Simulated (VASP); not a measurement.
Set up this calculation in VASP 6.6.1, as the native input.

```
Task                               : single point
Functional                         : HSE06
Potentials or basis                : VASP PAW PBE potentials, release 64 (Ca_sv, O)
Cutoff                             : 520 eV
k mesh                             : 6 × 6 × 4
Occupations                        : gaussian, width 0.01 eV
Spin                               : no spin polarisation
Dipole correction                  : no
Grid for exact exchange (PRECFOCK) : Normal
Further INCAR settings             : ALGO = Normal; EDIFF = 1e-06; NBANDS = 24
Share of exact exchange            : 0.25
Screening parameter                : 0.2079 1/Å
```

Crystal: CaO.

```
Ca O
1.0
     3.86141    0.00000    0.00000
    -1.93071    3.34408    0.00000
     0.00000    0.00000    4.62733
Ca O
2 2
Direct
  0.33333 0.66667 0.93750
  0.66667 0.33333 0.43750
  0.33333 0.66667 0.43750
  0.66667 0.33333 0.93750
```

This cell differs from its parent crystal: strain -3.0%.

These files were run (other wordings do the same):

POSCAR

```
CaO
1.0
    3.8614128569      0.0000000000      0.0000000000
   -1.9307064285      3.3440816286      0.0000000000
    0.0000000000      0.0000000000      4.6273307448
Ca O
2 2
Direct
    0.3333333333      0.6666666667     -0.0625000000
    0.6666666667      0.3333333333      0.4375000000
    0.3333333333      0.6666666667      0.4375000000
    0.6666666667      0.3333333333      0.9375000000
```

INCAR.step1

```
PREC     = Accurate       # precision mode
ENCUT    = 520            # plane-wave cutoff, eV
EDIFF    = 1E-5           # SCF threshold, eV
ISMEAR   = 0              # smearing method
SIGMA    = 0.01           # smearing width, eV
LREAL    = False          # projectors in reciprocal space
LASPH    = True           # aspherical terms in the spheres
NELM     = 80             # most SCF steps
ALGO     = Normal         # electronic algorithm
ISIF     = 2              # what is computed and relaxed
LWAVE    = True           # write WAVECAR
NBANDS   = 24             # bands
GGA      = PE             # functional
KPAR     = 4
```

INCAR.step2

```
PREC     = Accurate       # precision mode
ENCUT    = 520            # plane-wave cutoff, eV
EDIFF    = 1E-6           # SCF threshold, eV
ISMEAR   = 0              # smearing method
SIGMA    = 0.01           # smearing width, eV
LREAL    = False          # projectors in reciprocal space
LASPH    = True           # aspherical terms in the spheres
NELM     = 80             # most SCF steps
ALGO     = Normal         # electronic algorithm
ISIF     = 2              # what is computed and relaxed
LWAVE    = False          # write WAVECAR
LCHARG   = True           # write CHGCAR
GGA      = PE             # functional
LHFCALC  = True           # exact exchange
HFSCREEN = 0.2079         # screening, 1/A
PRECFOCK = Normal       
LVHAR    = True         
NBANDS   = 24             # bands
ISTART   = 1            
KPAR     = 4
```

KPOINTS

```
Automatic mesh
0
Gamma
  6 6 4
```

Potentials or basis: VASP PAW PBE potentials, release 64 (Ca_sv, O).

Run with:

```sh
$ cat potpaw_PBE.64/Ca_sv/POTCAR potpaw_PBE.64/O/POTCAR > POTCAR
$ cp INCAR.step1 INCAR
$ mpirun -np 4 vasp_std > vasp.out
$ cp INCAR.step2 INCAR
$ mpirun -np 4 vasp_std > vasp.out
```

Results of the run:

| Item | Value |
| --- | --- |
| Pressure | 11.4 GPa |
| Band gap on the k mesh | 4.92 eV |

Caveat: the cell differs from its parent crystal (strain -3.0%); the cell stands under pressure; the structure was generated, so it needn't be the stable form of CaO; the PAW data sets were made with another functional, which shifts forces and pressure a little.

Run time: 19 min on 4 MPI ranks on AMD EPYC 9R45 96-Core Processor (Zen 5), with other jobs on the host, peak memory 0.3 GiB a rank.
